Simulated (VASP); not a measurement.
Input of a VASP 6.6.1 run:

Contents of INCAR:

```
  PREC = Accurate
  ENCUT = 520
  EDIFF = 1E-6
  ISMEAR = 0
  SIGMA = 0.1
  LREAL = F
  LASPH = T
  NELM = 80
  ALGO = Normal
  ISIF = 2
  LWAVE = F
  LCHARG = F
  GGA = PE
  NBANDS = 37
```

File KPOINTS:

```
Automatic mesh
0
Gamma
  4 4 4
```

File POSCAR:

```
Pr4O
1.0
    4.8531196200      0.0000000000      0.0000000000
    0.0000000000      4.8531196200      0.0000000000
    0.0000000000      0.0000000000      4.8531196200
Pr O
4 1
Direct
    0.0000000000      0.5000000000      0.5000000000
    0.5000000000      0.5000000000      0.0000000000
    0.5000000000      0.0000000000      0.5000000000
    0.0000000000      0.0000000000      0.0000000000
    0.5000000000      0.5000000000      0.5000000000
```

Potentials or basis: VASP PAW PBE potentials, release 64 (Pr, O).

Run with:

```console
$ cat potpaw_PBE.64/Pr/POTCAR potpaw_PBE.64/O/POTCAR > POTCAR
$ mpirun -np 1 vasp_std > vasp.out
```

(1) What does it give for the band gap on the k mesh?

(2) Estimate the pressure.

## Answers

(1) zero (band 29 reaches 8.15 eV, above the bottom of band 30 at 7.97 eV).

(2) -1.5 GPa.

Caveat: spin-orbit coupling is left out, which moves the levels of the heavy elements; the run has no spin polarisation; without U or exact exchange the f levels are misplaced, which can close gaps and shift moments and volumes.

Time and hardware: the PBE single point behind this (5 atoms in its input) took 2.3 min of wall time on one MPI rank of Intel Xeon Platinum 8488C (Sapphire Rapids). The host was shared, so the time is rough.
